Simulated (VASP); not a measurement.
A run of VASP 6.6.1:

File INCAR:

```
SYSTEM = Sn8O15
  PREC = Accurate
  ENCUT = 520
  EDIFF = 1E-6
  ISMEAR = -1
  SIGMA = 0.01
  LREAL = .FALSE.
  LASPH = .TRUE.
  NELM = 120
  ALGO = Normal
  ISIF = 2
  LWAVE = .FALSE.
  LCHARG = .FALSE.
  GGA = PE
  NBANDS = 118
  GGA_COMPAT = .FALSE.
```

Contents of KPOINTS:

```
Automatic mesh
0
Gamma
  1 1 1
  0.25 0.25 0.25
```

The input POSCAR:

```
Sn8O15
1.0
    4.8274600300      4.8274600300      0.0000000000
   -4.8274600300      4.8274600300      0.0000000000
    0.0000000000      0.0000000000      6.4759066800
Sn O
8 15
Direct
    0.0077514562      0.4994635821      0.2549170047
    0.4974172513      0.0007112971      0.2495635781
   -0.0002260483      0.0001416597     -0.0005939327
    0.5027082254      0.5006098456     -0.0006156105
    0.0011311577      0.5009329686      0.7493867477
    0.4986709887      0.0006389743      0.7496397097
   -0.0021900871      0.0006624489      0.4992161899
    0.4997245348      0.5009182850      0.4993418120
    0.0034329237      0.8071785462      0.2512508563
    0.4894439169      0.3070052718      0.2499380323
    0.0004744704      0.1921115641      0.2501495960
    0.4898876605      0.6944621572      0.2496403934
    0.3057595562      0.0001695157     -0.0011315575
    0.8099494349      0.5013293356      0.0032666454
    0.1965016911      0.4998797333     -0.0009923291
    0.6923929788      0.0029868609      0.0003902482
    0.0001541412      0.8077444580      0.7478539172
    0.4951944350      0.3069596752      0.7487790969
    0.0014625423      0.1937042870      0.7480724231
    0.4981036863      0.6945486095      0.7499023761
    0.3052012541      0.0019491980      0.5000270117
    0.8025253045      0.5010176843      0.5007932922
    0.6914590728      0.0005039818      0.4989640620
```

Potentials or basis: VASP PAW PBE potentials, release 64 (Sn_d, O).

The run is started by

```sh
$ cat potpaw_PBE.64/Sn_d/POTCAR potpaw_PBE.64/O/POTCAR > POTCAR
$ mpirun -np 1 vasp_std > vasp.out
```

Hardware: 1 thread of Intel(R) Xeon(R) Platinum 8175M CPU @ 2.50GHz (Skylake/Cascade Lake) (shared host).

How long does it take, and how much memory?

It took 5 min on 1 thread of Intel(R) Xeon(R) Platinum 8175M CPU @ 2.50GHz (Skylake/Cascade Lake) (shared host), peak memory 0.38 GiB. Counts: scf iterations 16, k points 4.
